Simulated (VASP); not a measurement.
# BaTiO3 (R3m) in VASP: single point with PBE

Aim: the single point of BaTiO3 with PBE.

All numbers are computed with VASP 6.6.1; they aren't measurements. Logs are shortened: lines on timing, memory, paths and dates and some standing lists are left out, and cuts for length are marked.

**1. The cell of the first run**

Symmetry: R3m, No. 160, trigonal system. Conventional cell: a = 5.655 Å, b = 5.655 Å, c = 6.953 Å, α = 90.00°, β = 90.00°, γ = 120.00°. Within 3.7 Å of Ba (site symmetry 3m) lie 12 O at 2.79 to 2.88 Å and 8 Ti at 3.38 to 3.57 Å. Ti (site symmetry 3m) has 6 O at 1.88 to 2.14 Å within 2.5 Å. Within 2.5 Å of O (site symmetry m) lie 2 Ti at 1.88 to 2.14 Å.

**2. Single point, PBE, non-collinear spin, zero start, spin-orbit coupling**

The input, INCAR:

```
SYSTEM = BaTiO3
PREC = Accurate
ENCUT = 600
EDIFF = 1E-6
ISMEAR = 0
SIGMA = 0.02
LREAL = .False.
LASPH = .True.
NELM = 200
ALGO = Normal
ISIF = 2
LWAVE = .False.
LCHARG = .True.
MAGMOM = 0 0 0 0 0 0 0 0 0 0 0 0 0 0 0
LORBIT = 11
LSORBIT = .True.
GGA_COMPAT = .False.
LORBMOM = .True.
LMAXMIX = 4
GGA = PE
LVHAR = .True.
NBANDS = 55
```

The input, KPOINTS:

```
Automatic mesh
0
Gamma
  6 6 6
  0 0 0
```

The input, POSCAR:

```
BaTiO3
1.0
    2.8276681575      1.6325549719      2.3177316080
   -2.8276681575      1.6325549719      2.3177316080
    0.0000000000     -3.2651099438      2.3177316080
Ba Ti O
1 1 3
Direct
    0.0000000000      0.0000000000      0.0000000000
    0.5140000000      0.5140000000      0.5140000000
    0.4916000000      0.4916000000      0.9815000000
    0.4916000000      0.9815000000      0.4916000000
    0.9815000000      0.4916000000      0.4916000000
```

Potentials or basis: VASP PAW PBE potentials, release 64 (Ba_sv, Ti_sv, O).

Started as:

```sh
$ cat potpaw_PBE.64/Ba_sv/POTCAR potpaw_PBE.64/Ti_sv/POTCAR potpaw_PBE.64/O/POTCAR > POTCAR
$ mpirun -np 1 vasp_ncl > vasp.out
```

OUTCAR:

```text
SYSTEM = BaTiO3
   PREC = Accurate
   ENCUT = 600
   EDIFF = 1E-6
   ISMEAR = 0
   LREAL = .False.
   LASPH = .True.
   NELM = 200
   ISIF = 2
   LORBIT = 11
   LSORBIT = .True.
   GGA = PE

 ion  position               nearest neighbor table
   1  0.000  0.000  0.000-   3 2.79   4 2.79   5 2.79   5 2.83   4 2.83   4 2.83   5 2.83   3 2.83
                             3 2.83   3 2.88   4 2.88   5 2.88   2 3.38   2 3.43   2 3.43   2 3.43
   2  0.514  0.514  0.514-   3 1.88   4 1.88   5 1.88   3 2.14   4 2.14   5 2.14   1 3.38   1 3.43
                             1 3.43   1 3.43   1 3.50   1 3.50   1 3.50   1 3.57
   3  0.492  0.492  0.981-   2 1.88   2 2.14   1 2.79   1 2.83   1 2.83   1 2.88
   4  0.492  0.981  0.492-   2 1.88   2 2.14   1 2.79   1 2.83   1 2.83   1 2.88
   5  0.981  0.492  0.492-   2 1.88   2 2.14   1 2.79   1 2.83   1 2.83   1 2.88

  LATTYP: Found a trigonal (rhomboedric) cell.
 ALAT       =     4.0041007420
 COS(alpha) =     0.0025827226

  Lattice vectors:

 A1 = (   2.8276681575,   1.6325549719,   2.3177316080)
 A2 = (  -2.8276681575,   1.6325549719,   2.3177316080)
 A3 = (   0.0000000000,  -3.2651099438,   2.3177316080)

Analysis of symmetry for initial positions (statically):
=====================================================================
 Subroutine PRICEL returns:
 Original cell was already a primitive cell.

 Routine SETGRP: Setting up the symmetry group for a
 trigonal (rhombohedral) supercell.

 Subroutine GETGRP returns: Found  6 space group operations
 (whereof  6 operations were pure point group operations)
 out of a pool of 12 trial point group operations.

The static configuration has the point symmetry C_3v.

Analysis of symmetry for dynamics (positions and initial velocities):
=====================================================================
 Subroutine PRICEL returns:
 Original cell was already a primitive cell.

 Routine SETGRP: Setting up the symmetry group for a
 trigonal (rhombohedral) supercell.

 Subroutine GETGRP returns: Found  6 space group operations
 (whereof  6 operations were pure point group operations)
 out of a pool of 12 trial point group operations.

The dynamic configuration has the point symmetry C_3v.

Analysis of structural, dynamic, and magnetic symmetry:
=====================================================================
 Subroutine PRICEL returns:
 Original cell was already a primitive cell.

 Routine SETGRP: Setting up the symmetry group for a
 trigonal (rhombohedral) supercell.

 Subroutine GETGRP returns: Found  6 space group operations
 (whereof  6 operations were pure point group operations)
 out of a pool of 12 trial point group operations.

The overall configuration has the point symmetry C_3v.

 Subroutine INISYM returns: Found  6 space group operations
 (whereof  6 operations are pure point group operations),
 and found     1 'primitive' translations

----------------------------------------------------------------------------------------

                                     Primitive cell

  volume of cell :      64.1964

  direct lattice vectors                    reciprocal lattice vectors
     2.827668157  1.632554972  2.317731608     0.176824143  0.102089467  0.143818780
    -2.827668157  1.632554972  2.317731608    -0.176824143  0.102089467  0.143818780
     0.000000000 -3.265109944  2.317731608     0.000000000 -0.204178934  0.143818780

  length of vectors
     4.004100742  4.004100742  4.004100742     0.249745628  0.249745628  0.249745628

  position of ions in fractional coordinates (direct lattice)
     0.000000000  0.000000000  0.000000000
     0.514000000  0.514000000  0.514000000
     0.491600000  0.491600000  0.981500000
     0.491600000  0.981500000  0.491600000
     0.981500000  0.491600000  0.491600000

  ion indices of the primitive-cell ions
   primitive index   ion index
                 1           1
                 2           2
                 3           3
                 4           4
                 5           5

[... 127 lines left out ...]
 cond. band min:       6.1174932622   @ k =   0.0000   0.0000   0.0000
 fundamental gap:      2.3428982795
 Fermi energy:         3.8581195300

 k-point     1 :       0.0000    0.0000    0.0000
  band No.  band energies     occupation
      1     -52.5289      1.00000
      2     -52.5289      1.00000
      3     -29.2159      1.00000
      4     -29.2159      1.00000
      5     -28.5702      1.00000
      6     -28.5701      1.00000
[... 1309 lines left out ...]
     51      10.9272      0.00000
     52      10.9284      0.00000

 [... further k-points ...]

 [bands above 52 left out]

------------------------ aborting loop because EDIFF is reached ----------------------------------------

  FORCE on cell =-STRESS in cart. coord.  units (eV):
  Direction    XX          YY          ZZ          XY          YZ          ZX
  --------------------------------------------------------------------------------------
  -------------------------------------------------------------------------------------
  Total        2.7030738      2.7030738      2.5696949      0.0000000      0.0000000      0.0000000
  in kB       67.4617870     67.4617870     64.1329915      0.0000000      0.0000000      0.0000000
  external PRESSURE =      66.3521885 kB  Pullay stress =       0.0000000 kB

 VOLUME and BASIS-vectors are now :
 -----------------------------------------------------------------------------
  energy-cutoff  :      600.00
  volume of cell :       64.20
      direct lattice vectors                 reciprocal lattice vectors
     2.827668157  1.632554972  2.317731608     0.176824143  0.102089467  0.143818780
    -2.827668157  1.632554972  2.317731608    -0.176824143  0.102089467  0.143818780
     0.000000000 -3.265109944  2.317731608     0.000000000 -0.204178934  0.143818780

 POSITION                                       TOTAL-FORCE (eV/Angst)
 -----------------------------------------------------------------------------------
      0.00000      0.00000      0.00000         0.000000     -0.000000      0.076507
      0.00000      0.00000      3.57394         0.000000      0.000000     -0.129913
      0.00000     -1.59958      4.55365         0.000000     -0.209530      0.017802
     -1.38527      0.79979      4.55365        -0.181459      0.104765      0.017802
      1.38527      0.79979      4.55365         0.181459      0.104765      0.017802
 -----------------------------------------------------------------------------------
    total drift:                               -0.000000     -0.000000     -0.000572

  FREE ENERGIE OF THE ION-ELECTRON SYSTEM (eV)
  ---------------------------------------------------
  free  energy   TOTEN  =       -40.1940926633 eV

  energy  without entropy=      -40.1940926633  energy(sigma->0) =      -40.19409266

 orbital moment (x)

 # of ion     p       d       tot
 ----------------------------------------
  1        -0.000  -0.000  -0.000
  2        -0.000  -0.000  -0.000
  3         0.000   0.000   0.000
  4        -0.000   0.000  -0.000
  5        -0.000   0.000  -0.000
 ----------------------------------------
           -0.000  -0.000  -0.000

 orbital moment (y)

 # of ion     p       d       tot
 ----------------------------------------
  1        -0.000  -0.000  -0.000
  2        -0.000   0.000   0.000
  3        -0.000   0.000  -0.000
  4        -0.000   0.000  -0.000
  5         0.000   0.000   0.000
 ----------------------------------------
           -0.000   0.000   0.000

 orbital moment (z)

 # of ion     p       d       tot
 ----------------------------------------
  1         0.000   0.000   0.000
  2         0.000   0.000   0.000
  3         0.000   0.000   0.000
  4         0.000   0.000   0.000
  5        -0.000   0.000  -0.000
 ----------------------------------------
           -0.000   0.000   0.000

 Spin-Orbit-Coupling matrix elements

 Ion:    1  E_soc:     -0.3836967
 l=   1
     0.0000000    -0.0637985    -0.0637943
    -0.0637985     0.0000000    -0.0637985
    -0.0637943    -0.0637985     0.0000000
 l=   2
     0.0000000    -0.0000296     0.0000000    -0.0000296    -0.0001263
    -0.0000296     0.0000000    -0.0000924    -0.0000275    -0.0000296
     0.0000000    -0.0000924     0.0000000    -0.0000924     0.0000000
    -0.0000296    -0.0000275    -0.0000924     0.0000000    -0.0000296
    -0.0001263    -0.0000296     0.0000000    -0.0000296     0.0000000
 l=   3
     0.0000000     0.0000000     0.0000000     0.0000000     0.0000000     0.0000000     0.0000000
     0.0000000     0.0000000     0.0000000     0.0000000     0.0000000     0.0000000     0.0000000
     0.0000000     0.0000000     0.0000000     0.0000000     0.0000000     0.0000000     0.0000000
     0.0000000     0.0000000     0.0000000     0.0000000     0.0000000     0.0000000     0.0000000
[... 69 lines left out ...]
 l=   2
     0.0000000     0.0000000     0.0000000     0.0000000     0.0000000
     0.0000000     0.0000000     0.0000000     0.0000000     0.0000000
     0.0000000     0.0000000     0.0000000     0.0000000     0.0000000
     0.0000000     0.0000000     0.0000000     0.0000000     0.0000000
     0.0000000     0.0000000     0.0000000     0.0000000     0.0000000
 l=   3
     0.0000000     0.0000000     0.0000000     0.0000000     0.0000000     0.0000000     0.0000000
     0.0000000     0.0000000     0.0000000     0.0000000     0.0000000     0.0000000     0.0000000
     0.0000000     0.0000000     0.0000000     0.0000000     0.0000000     0.0000000     0.0000000
     0.0000000     0.0000000     0.0000000     0.0000000     0.0000000     0.0000000     0.0000000
     0.0000000     0.0000000     0.0000000     0.0000000     0.0000000     0.0000000     0.0000000
     0.0000000     0.0000000     0.0000000     0.0000000     0.0000000     0.0000000     0.0000000
     0.0000000     0.0000000     0.0000000     0.0000000     0.0000000     0.0000000     0.0000000

 total charge

# of ion       s       p       d       tot
------------------------------------------
    1        2.008   5.651   0.329   7.989
    2        2.224   6.281   1.790  10.295
    3        1.563   3.476   0.000   5.039
    4        1.563   3.476   0.000   5.039
    5        1.563   3.476   0.000   5.039
--------------------------------------------------
tot          8.920  22.360   2.120  33.400

 magnetization (x)

# of ion       s       p       d       tot
------------------------------------------
    1       -0.000  -0.000   0.000  -0.000
    2        0.000   0.000  -0.000  -0.000
    3       -0.000   0.000   0.000   0.000
    4        0.000  -0.000   0.000  -0.000
    5        0.000  -0.000   0.000  -0.000
--------------------------------------------------
tot         -0.000  -0.000  -0.000  -0.000

 magnetization (y)

# of ion       s       p       d       tot
------------------------------------------
    1        0.000   0.000   0.000   0.000
    2        0.000   0.000   0.000   0.000
    3        0.000   0.000   0.000   0.000
    4        0.000  -0.000   0.000  -0.000
    5       -0.000   0.000   0.000   0.000
--------------------------------------------------
tot          0.000   0.000   0.000   0.000

 magnetization (z)

# of ion       s       p       d       tot
------------------------------------------
    1        0.000   0.000   0.000   0.000
    2        0.000   0.000   0.000   0.000
    3       -0.000   0.000   0.000  -0.000
    4        0.000   0.000   0.000   0.000
    5       -0.000   0.000   0.000  -0.000
--------------------------------------------------
tot         -0.000   0.000   0.000   0.000
```

Wall time 13 min (1 thread of Intel Xeon 8259CL, shared host); peak memory 0.55 GiB.

Results:

| Item | Value |
| --- | --- |
| Free energy | -40.1941 eV |
| Pressure | 6.6 GPa |
| Largest force | 0.210 eV/Å |
| Net moment | 0.00 μB per cell |
| Valence electrons inside the program's atomic spheres | Ba 7.99; Ti 10.29; O 5.04 |

Forces on the atoms (eV/Å):
```
Ba   0.000  0.000  0.077
Ti   0.000  0.000 -0.130
O    0.000 -0.210  0.018
O   -0.181  0.105  0.018
O    0.181  0.105  0.018
```

Stress tensor (GPa, compression positive):
```
6.75 0.00 0.00
0.00 6.75 0.00
0.00 0.00 6.41
```

Moments on the atoms (μB; x, y, z):
```
Ba  0.00 0.00 0.00
Ti  0.00 0.00 0.00
O   0.00 0.00 0.00
O   0.00 0.00 0.00
O   0.00 0.00 0.00
```

Caveat: the cell stands under pressure.
